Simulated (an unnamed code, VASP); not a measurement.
# WS2: VASP beside the unnamed code

```
CELL_PARAMETERS angstrom
1.60997 0.92952 6.28421
-1.60997 0.92952 6.28421
0.00000 -1.85903 6.28421
ATOMIC_POSITIONS crystal
W 0.00000 0.00000 0.00000
S 0.58100 0.58100 0.58100
S 0.75030 0.75030 0.75030
```

Alike in both runs: task single point; functional r2SCAN; k mesh 10 × 10 × 10; occupations fermi-dirac, width 0.05 eV; no spin polarisation.

|  | VASP | unnamed code |
| --- | --- | --- |
| version | VASP 6.6.1 | unnamed code |
| potentials or method | VASP PAW PBE potentials, release 64 (W_sv, S) | unnamed-code PAW |
| plane-wave cutoff (eV) | 520 | 500 |
| valence electrons in the cell | 26 | 26 |

The unnamed code gave:

| Quantity | Value |
| --- | --- |
| gap on the k mesh at the Fermi level (eV) | 1.21 |
| least direct gap on the mesh (eV) | 2.19 |
| pressure (GPa) | -6.6 |
| traceless stress, the component that is largest in VASP (GPa) | -1.19 |
| rms of the force components (eV/Å) | 0.526 |

Question: What did VASP give for the same quantities?

Answer: gap on the k mesh at the Fermi level (eV): 1.23; least direct gap on the mesh (eV): 2.19; pressure (GPa): -6.4; traceless stress, the component that is largest in VASP (GPa): -1.24; rms of the force components (eV/Å): 0.518.

VASP's potentials were made for PBE, not for r2SCAN. Atom by atom the forces differ by 0.009 eV/Å (rms over components). With one functional, cell and mesh, what is left measures potentials, basis and numerics.

Spin-orbit coupling is off throughout.

Run times:

|  | VASP | unnamed code |
| --- | --- | --- |
| wall time | not given | 13 s |
| run on | 1 core | 2 threads |
| processor | Intel Xeon 8259CL | Arm Neoverse V2 |
| launch command | `mpirun -np 1 vasp_std > vasp.out` | `dft run input.yaml --threads 2 --pin off --max-ram 5632MiB --backend cpu --events-out ev --progress --plain --runs-dir out` |

Each time is that of a single run on a host shared with other jobs, which can slow it. A time includes anything else that the run computed. The unnamed code was a development build.
